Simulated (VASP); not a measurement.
Input of a VASP 6.6.1 run:

File INCAR:

```
  PREC = Accurate
  ENCUT = 520
  EDIFF = 1E-6
  ISMEAR = 0
  SIGMA = 0.2
  LREAL = F
  LASPH = T
  NELM = 80
  ALGO = Normal
  ISIF = 2
  LWAVE = F
  LCHARG = F
  GGA = PE
  NBANDS = 35
```

Contents of KPOINTS:

```
regular mesh
0
Gamma
  4 4 6
```

The input POSCAR:

```
GaMo
1.0
    3.4859372390     -3.1540830769      0.0000000000
    3.4859372390      3.1540830769      0.0000000000
    0.0000000000      0.0000000000      2.7767230650
Ga Mo
2 2
Direct
    0.7979698361      0.2020301639      0.5000000000
    0.2020301639      0.7979698361      0.5000000000
    0.3024393290      0.3024393290      0.0000000000
    0.6975606710      0.6975606710      0.0000000000
```

Potentials or basis: VASP PAW PBE potentials, release 64 (Ga_d, Mo_sv).

Launch:

```sh
$ cat potpaw_PBE.64/Ga_d/POTCAR potpaw_PBE.64/Mo_sv/POTCAR > POTCAR
$ mpirun -np 1 vasp_std > vasp.out
```

Task: What does it give for the pressure?

Result: 0.6 GPa.

Task: What does it give for the band gap on the k mesh?

Result: Zero (bands 27 and 28 overlap by 1.34 eV).

Task: What does it give for the largest force?

Result: 0.049 eV/Å.

Forces on the atoms (eV/Å):
```
Ga   0.000 -0.049  0.000
Ga   0.000  0.049  0.000
Mo  -0.007  0.000  0.000
Mo   0.007  0.000  0.000
```

Caveat: the k points lie up to 0.38 Å⁻¹ apart, too coarse for converged energies and pressures of a metal.

Run time: the PBE single point behind this (4 atoms in its input) took 39 s of wall time on one MPI rank of Intel Xeon 8481C. The host was shared with other jobs, which can slow a run.
